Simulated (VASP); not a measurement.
## Bi2TeO3: single point with PBE

Crystal: Bi2TeO3.

```
Bi Te O
1.0
     6.51354    0.00000    0.00000
    -3.25677    5.64089    0.00000
     0.00000    0.00000    8.68998
Bi Te O
2 1 3
Direct
  0.00000 0.00000 0.16331
  0.00000 0.00000 0.83669
  0.00000 0.00000 0.50000
  0.24284 0.00000 0.00000
  0.00000 0.24284 0.00000
  0.75716 0.75716 0.00000
```

The cell was generated, and may not be a known phase.

| Quantity | Value |
| --- | --- |
| Program | VASP 6.6.1 |
| Task | single point |
| Functional | PBE |
| Potentials or basis | VASP PAW PBE potentials, release 64 (Bi_d, Te, O) |
| Cutoff | 520 eV |
| k mesh | 6 × 6 × 4 |
| Occupations | gaussian, width 0.02 eV |
| Spin | no spin polarisation |
| Dipole correction | no |
| Further INCAR settings | ALGO = Normal; EDIFF = 1e-06; NBANDS = 36 |

```
Pressure               : 0.1 GPa
Largest force          : 0.105 eV/Å
Band gap on the k mesh : 0.98 eV
```

Forces in eV/Å, atoms in the order of the input:
```
Bi   0.000  0.000  0.105
Bi   0.000  0.000 -0.105
Te   0.000  0.000  0.000
O    0.080  0.000  0.000
O   -0.040  0.069  0.000
O   -0.040 -0.069  0.000
```

Levels at points of the mesh, in eV from the valence-band top:
```
           k point  band 23  band 24  band 25  band 26  band 27  band 28  band 29  band 30  band 31  band 32
(0.00, 0.00, 0.00)    -0.61    -0.61    -0.29    -0.07    -0.07     1.52     3.79     3.79     3.91     3.91
(0.50, 0.00, 0.00)    -0.80    -0.66    -0.24    -0.22    -0.11     1.53     3.60     3.60     3.75     3.81
(0.00, 0.00, 0.50)    -0.61    -0.61    -0.29     0.00     0.00     0.98     3.06     3.06     4.66     4.66
(0.50, 0.00, 0.50)    -0.80    -0.66    -0.22    -0.14    -0.03     1.06     2.72     2.96     4.55     4.61
```

Wall time 5.1 min on 1 thread of Oxide Virtual Turin-like Processor (shared host), peak memory 0.5 GiB.

Caveat: spin-orbit coupling is left out, which moves the levels of the heavy elements; this functional lacks dispersion, which binds layers or chains, so the pressure and a relaxed spacing across them are unreliable. A k mesh can miss the band edges.
